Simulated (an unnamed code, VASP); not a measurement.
Two plane-wave programs on InO

File INCAR:

```
PREC = Accurate ; ENCUT = 600
EDIFF = 1E-6 ; ISMEAR = 0
SIGMA = 0.01 ; LREAL = F
LASPH = T ; NELM = 120
ALGO = Normal ; ISIF = 2
LWAVE = F ; LCHARG = F
GGA = PE ; NBANDS = 27
GGA_COMPAT = F
```

KPOINTS

```
regular mesh
0
Gamma
  6 6 1
```

File POSCAR:

```
InO
1.0
    3.4536140000      0.0000000000      0.0000000000
   -1.7268070000      2.9909174589      0.0000000000
    0.0000000000      0.0000000000     15.8771000000
In O
2 2
Direct
    0.6666666667      0.3333333333      0.5900210000
    0.6666666667      0.3333333333      0.4099790000
    0.0000000000      0.0000000000      0.6398670000
    0.0000000000      0.0000000000      0.3601330000
```

Input for the unnamed code:

```yaml
crystal:
  lattice:
    a: 3.453614
    b: 3.453614
    c: 15.8771
    alpha: 90.0
    beta: 90.0
    gamma: 120.0
  atoms:
    - { symbol: In, position: [0.6666666666666666, 0.3333333333333333, 0.590021] }
    - { symbol: In, position: [0.6666666666666666, 0.3333333333333333, 0.409979] }
    - { symbol: O, position: [0.0, 0.0, 0.639867] }
    - { symbol: O, position: [0.0, 0.0, 0.360133] }
kpoints:
  mp_grid:
    grid: [6, 6, 1]
hamiltonian:
  xc: pbe
scf:
  convergence:
    dr2_threshold: 1.0e-09
  occupations:
    method: fixed
output:
  eigenvalues: true
```

Alike in both runs: task single point; functional PBE; k mesh 6 × 6 × 1; no spin polarisation.

|  | VASP | unnamed code |
| --- | --- | --- |
| version | VASP 6.6.1 | unnamed code |
| potentials or method | VASP PAW PBE potentials, release 64 (In_d, O), cutoff 600 eV | plane waves, PAW |
| occupations | gaussian, width 0.01 eV | fixed |
| valence electrons in the cell | 38 | 38 |

The unnamed code gave:

* gap on the k mesh at the Fermi level (eV): 0.37

Task: Estimate VASP's values.

Result: gap on the k mesh at the Fermi level (eV): 0.36.
